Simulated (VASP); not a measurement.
Set up this calculation in VASP 6.6.1, as the native input.

```
Task                   : single point
Functional             : PBE
Potentials or basis    : VASP PAW PBE potentials, release 64 (Ti_sv, C)
Cutoff                 : 520 eV
k mesh                 : 24 × 24 × 24
Occupations            : gaussian, width 0.15 eV
Spin                   : no spin polarisation
Dipole correction      : no
Further INCAR settings : ALGO = Normal; EDIFF = 1e-06; NBANDS = 15
```

The structure of TiC lies in POSCAR:

```
TiC
1.0
    0.0000000000      2.2206230637      2.1122999875
    2.2206230637      0.0000000000      2.1122999875
    2.2206230637      2.2206230637      0.0000000000
Ti C
1 1
Direct
    0.0000000000      0.0000000000      0.0000000000
    0.5000000000      0.5000000000      0.5000000000
```

This cell differs from its parent crystal: strain +0.025 along x and y, -0.025 along z.

One way to write it, as run:

INCAR

```
SYSTEM = TiC
PREC     = Accurate       ! precision mode
ENCUT    = 520            ! plane-wave cutoff, eV
EDIFF    = 1E-6           ! SCF threshold, eV
ISMEAR   = 0              ! smearing method
SIGMA    = 0.15           ! smearing width, eV
LREAL    = .False.        ! projectors in reciprocal space
LASPH    = .True.         ! aspherical terms in the spheres
NELM     = 60             ! most SCF steps
ALGO     = Normal         ! electronic algorithm
ISIF     = 2              ! what is computed and relaxed
LWAVE    = .False.        ! write WAVECAR
LCHARG   = .False.        ! write CHGCAR
GGA      = PE             ! functional
NBANDS   = 15             ! bands
```

KPOINTS

```
Automatic mesh
0
Gamma
  24 24 24
  0 0 0
```

Potentials or basis: VASP PAW PBE potentials, release 64 (Ti_sv, C).

Run with:

```console
$ cat potpaw_PBE.64/Ti_sv/POTCAR potpaw_PBE.64/C/POTCAR > POTCAR
$ mpirun -np 1 vasp_std > vasp.out
```

Results of the run:

```yaml
Pressure: -4.4 GPa
Band_gap_on_the_k_mesh: zero (bands 8 and 9 overlap by 1.65 eV)
```

Caveat: the cell differs from its parent crystal (strain +0.025 along x and y, -0.025 along z); the stress differs along the axes, from -11 to 8 GPa.

Wall time 3 min on 1 thread of Intel(R) Xeon(R) Platinum 8259CL CPU @ 2.50GHz (Skylake/Cascade Lake), with other jobs on the host, peak memory 0.43 GiB.
